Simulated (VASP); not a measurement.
# Al3Si2I (P4/mmm) in VASP: a series of runs, part 2 of 2

VASP 6.6.1. Earlier steps stand in the parts before.

## Step 4: Relaxation of cell and atoms, PBE

This run uses another cell than the first one, of 25.21 Å³/atom.

Contents of INCAR:

```
  PREC = Accurate
  ENCUT = 500
  EDIFF = 1E-7
  ISMEAR = 0
  SIGMA = 0.15
  LREAL = F
  LASPH = T
  NELM = 120
  ALGO = Normal
  ISIF = 3
  LWAVE = F
  LCHARG = F
  GGA = PE
  IBRION = 2
  NSW = 36
  EDIFFG = -0.08
  GGA_COMPAT = F
  NELMIN = 4
```

Contents of KPOINTS:

```
regular mesh
0
Gamma
  2 2 3
```

Contents of POSCAR:

```
Al3Si2I
1.0
    5.4003977400      0.0000000000      0.0000000000
    0.0000000000      5.4003977400      0.0000000000
    0.0000000000      0.0000000000      5.1859323100
Al Si I
3 2 1
Direct
    0.5000000000      0.0000000000      0.5000000000
    0.0000000000      0.5000000000      0.5000000000
    0.0000000000      0.0000000000      0.0000000000
    0.5000000000      0.5000000000      0.0000000000
    0.0000000000      0.0000000000      0.5000000000
    0.5000000000      0.5000000000      0.5000000000
```

Potentials or basis: VASP PAW PBE potentials, release 64 (Al, Si, I).

Run with:

```
> cat potpaw_PBE.64/Al/POTCAR potpaw_PBE.64/Si/POTCAR potpaw_PBE.64/I/POTCAR > POTCAR
> mpirun -np 1 vasp_std > vasp.out
```

OUTCAR:

```text
PREC = Accurate
   ENCUT = 500
   EDIFF = 1E-7
   ISMEAR = 0
   LREAL = F
   LASPH = T
   NELM = 120
   ISIF = 3
   GGA = PE
   IBRION = 2
   NSW = 36
   EDIFFG = -0.08
   NELMIN = 4

 ion  position               nearest neighbor table
   1  0.500  0.000  0.500-   5 2.70   6 2.70   6 2.70   5 2.70
   2  0.000  0.500  0.500-   5 2.70   6 2.70   5 2.70   6 2.70
   3  0.000  0.000  0.000-   5 2.59   5 2.59
   4  0.500  0.500  0.000-   6 2.59   6 2.59
   5  0.000  0.000  0.500-   3 2.59   3 2.59   1 2.70   2 2.70   2 2.70   1 2.70
   6  0.500  0.500  0.500-   4 2.59   4 2.59   1 2.70   2 2.70   1 2.70   2 2.70

  LATTYP: Found a simple tetragonal cell.
 ALAT       =     5.4003977400
 C/A-ratio  =     0.9602871047

  Lattice vectors:

 A1 = (   5.4003977400,   0.0000000000,   0.0000000000)
 A2 = (   0.0000000000,   5.4003977400,   0.0000000000)
 A3 = (   0.0000000000,   0.0000000000,   5.1859323100)

Analysis of symmetry for initial positions (statically):
=====================================================================
 Subroutine PRICEL returns:
 Original cell was already a primitive cell.

 Routine SETGRP: Setting up the symmetry group for a
 simple tetragonal supercell.

 Subroutine GETGRP returns: Found 16 space group operations
 (whereof 16 operations were pure point group operations)
 out of a pool of 16 trial point group operations.

The static configuration has the point symmetry D_4h.

Analysis of symmetry for dynamics (positions and initial velocities):
=====================================================================
 Subroutine PRICEL returns:
 Original cell was already a primitive cell.

 Routine SETGRP: Setting up the symmetry group for a
 simple tetragonal supercell.

 Subroutine GETGRP returns: Found 16 space group operations
 (whereof 16 operations were pure point group operations)
 out of a pool of 16 trial point group operations.

The dynamic configuration has the point symmetry D_4h.

 Subroutine INISYM returns: Found 16 space group operations
 (whereof 16 operations are pure point group operations),
 and found     1 'primitive' translations

[... 88 lines left out ...]
   NFREE  =      1    steps in history (QN), initial steepest desc. (CG)
   ISIF   =      3    stress and relaxation
   ISYM   =      2    0-nonsym 1-usesym 2-fastsym
   POTIM  = 0.5000    time-step for ionic-motion
   TEBEG  =    0.0;   TEEND  =   0.0 temperature during run
   PSTRESS=    0.0 pullay stress
   NELECT =      24.0000    total number of electrons
   NUPDOWN=      -1.0000    fix difference up-down
   EMIN   =  10.00;   EMAX   =-10.00  energy-range for DOS
   EFERMI =   0.00;   METHOD = LEGACY
   ISMEAR =     0;   SIGMA  =   0.15  broadening in eV -4-tet -1-fermi 0-gaus
   EFERMI_NEDOS =   21; number of points for ismear=-14 and -15
   IALGO  =     38    algorithm
   IMIX   =      4    mixing-type and parameters
     AMIX     =   0.40;   BMIX     =  1.00
     AMIX_MAG =   1.60;   BMIX_MAG =  1.00
  volume/ion in A,a.u.               =      25.21       170.11
  Fermi-wavevector in a.u.,A,eV,Ry     =   0.886310  1.674884 10.688002  0.785546
  Thomas-Fermi vector in A             =   2.007460
   LORBIT       =      0    0 simple, 1 ext, 2 COOP (PROOUT), +10 PAW based schemes
   GGA     = PE    functional components
   LHFCALC =     F    Hartree Fock is set to
   AEXX    =    0.0000 exact exchange contribution
   IVDW    =     0    specifies the selected vdW correction
   LEPSILON=     F    determine dielectric tensor
   LRPA    =     F    only Hartree local field effects (RPA)
 conjugate gradient relaxation of ions
 non-spin polarized calculation
 Gauss-broadening in eV      SIGMA  =   0.15
  energy-cutoff  :      500.00
  volume of cell :      151.24
 maximum number of plane-waves:      3884
 NGX is ok and might be reduce to    40

--------------------------------------- Ionic step        1  -------------------------------------------

 number of electron      24.0000001 magnetization

 Free energy of the ion-electron system (eV)
  ---------------------------------------------------
  ext. energy  EPLUGINS =         0.00000000
  ---------------------------------------------------
  free energy    TOTEN  =       -17.79636589 eV

  energy without entropy =      -17.75787683  energy(sigma->0) =      -17.77712136

 E-fermi :   5.1908     XC(G=0):  -8.9449

 val. band max:        5.1855690134   @ k =   0.5000   0.0000   0.3333
 cond. band min:       5.3720920584   @ k =   0.5000   0.5000   0.0000
 fundamental gap:      0.1865230449
 Fermi energy:         5.1908385280

 k-point     1 :       0.0000    0.0000    0.0000
  band No.  band energies     occupation
      1     -10.6048      2.00000
      2      -3.6675      2.00000
      3      -1.6656      2.00000
      4      -1.5004      2.00000
      5      -1.5004      2.00000
      6      -0.7415      2.00000
[... 182 lines left out ...]
--------------------------------------- Ionic step        3  -------------------------------------------

 number of electron      24.0000003 magnetization

 Free energy of the ion-electron system (eV)
  ---------------------------------------------------
  ext. energy  EPLUGINS =         0.00000000
  ---------------------------------------------------
  free energy    TOTEN  =       -17.96265620 eV

  energy without entropy =      -17.92979336  energy(sigma->0) =      -17.94622478

 E-fermi :   4.3030     XC(G=0):  -8.5911

 val. band max:        4.1820869930   @ k =   0.5000   0.0000   0.3333
 cond. band min:       4.3535992464   @ k =   0.5000   0.5000   0.0000
 fundamental gap:      0.1715122534
 Fermi energy:         4.3030222643

 k-point     1 :       0.0000    0.0000    0.0000
  band No.  band energies     occupation
      1     -10.8669      2.00000
      2      -4.2283      2.00000
      3      -2.1421      2.00000
      4      -1.6723      2.00000
      5      -1.6723      2.00000
      6      -1.4583      2.00000
[... 136 lines left out ...]
  FREE ENERGIE OF THE ION-ELECTRON SYSTEM (eV)
  ---------------------------------------------------
  free  energy   TOTEN  =       -17.9626561981 eV

  energy  without entropy=      -17.9297933626  energy(sigma->0) =      -17.94622478

 reached required accuracy - stopping structural energy minimisation
```

OSZICAR:

```text
N       E                     dE             d eps       ncg     rms          rms(c)
DAV:   1     0.704044526886E+02    0.70404E+02   -0.85294E+03   192   0.114E+03
DAV:   2    -0.123993961237E+02   -0.82804E+02   -0.81624E+02   240   0.155E+02
DAV:   3    -0.183989206477E+02   -0.59995E+01   -0.59305E+01   264   0.418E+01
[... 36 lines left out ...]
DAV:   7    -0.179626588826E+02   -0.84273E-05   -0.12642E-04   192   0.583E-02    0.794E-02
DAV:   8    -0.179626573221E+02    0.15605E-05   -0.53529E-06   240   0.131E-02    0.155E-02
DAV:   9    -0.179626558928E+02    0.14293E-05   -0.22543E-06   248   0.768E-03    0.235E-02
DAV:  10    -0.179626561314E+02   -0.23865E-06   -0.10183E-06   248   0.452E-03    0.191E-03
DAV:  11    -0.179626561981E+02   -0.66693E-07   -0.12586E-07   112   0.213E-03
   3 F= -.17962656E+02 E0= -.17946225E+02  d E =-.166290E+00
```

Run time: 56 s. Hardware: 1 thread of Intel Xeon 8481C, shared host; peak memory 0.25 GiB.

What came out:

| Property | Result |
| --- | --- |
| Free energy | -17.9627 eV |
| Relaxed volume | 27.68 Å³/atom |
| Relaxed cell | a = 5.655 Å, b = 5.655 Å, c = 5.193 Å, α = 90.00°, β = 90.00°, γ = 90.00° |
| Space group after relaxing (to 0.1 Å) | P4/mmm (No. 123) |
| Energy gained by relaxing | 27.7 meV/atom |
| Ionic steps | 3 |
| Pressure after relaxing | 0.0 GPa |
| Band gap on the k mesh | zero (bands 12 and 13 overlap by 1.90 eV) |

Step by step:
| step | energy change (eV) | largest force (eV/Å) | pressure (GPa) | volume (Å³) |
| --- | --- | --- | --- | --- |
| 1 | 0.0000 | 0.0000 | 2.60 | 151.24 |
| 2 | -0.1366 | 0.0000 | 0.91 | 160.33 |
| 3 | -0.1663 | 0.0000 | 0.04 | 166.09 |

Final structure:
```
CELL_PARAMETERS angstrom
5.65517 0.00000 0.00000
0.00000 5.65517 0.00000
0.00000 0.00000 5.19337
ATOMIC_POSITIONS crystal
Al 0.50000 0.00000 0.50000
Al 0.00000 0.50000 0.50000
Al 0.00000 0.00000 0.00000
Si 0.50000 0.50000 0.00000
Si 0.00000 0.00000 0.50000
I 0.50000 0.50000 0.50000
```

Levels at points of the mesh, in eV from the Fermi level:
```tsv
k point	band 9	band 10	band 11	band 12	band 13	band 14
(0.00, 0.00, 0.00)	-2.24	-1.98	-1.98	-1.43	0.79	0.79
(0.50, 0.00, 0.00)	-2.69	-2.17	-0.42	0.70	1.06	1.31
(0.50, 0.50, 0.00)	-1.91	-1.87	0.05	0.05	0.64	0.64
```

Caveat: the k points lie up to 0.56 Å⁻¹ apart in the final cell, too coarse for converged energies and pressures of a metal; spin-orbit coupling is left out, which moves the levels of the heavy elements.

## Step 5: The runs side by side

```tsv
task	cell	k mesh	gap on the mesh (eV)	pressure (GPa)
single point	a = 3.907, b = 3.907, c = 10.004 Å, 6 atoms, atomic positions A	3 × 3 × 2	none	0.1
single point	a = 5.613, b = 5.613, c = 5.190 Å, 6 atoms, atomic positions B	2 × 2 × 3	none	0.5
relaxation of cell and atoms	relaxed from a = 5.400, b = 5.400, c = 5.186 Å, 6 atoms, atomic positions B	2 × 2 × 3	none	0.0
```

Alike in all rows: level PBE; potentials or basis VASP PAW PBE potentials, release 64 (Al, Si, I); no spin polarisation; cutoff (eV) 500; smearing gaussian 0.15 eV.

Caveats: all runs use coarse meshes; spin-orbit coupling is left out, which moves the levels of the heavy elements; semilocal functionals underestimate gaps, and a narrow one can read as zero (at least some runs).

Absolute energies hang on the potentials; compare differences alone.

The gap in the log of VASP goes by the Fermi energy; the results here count the filled bands.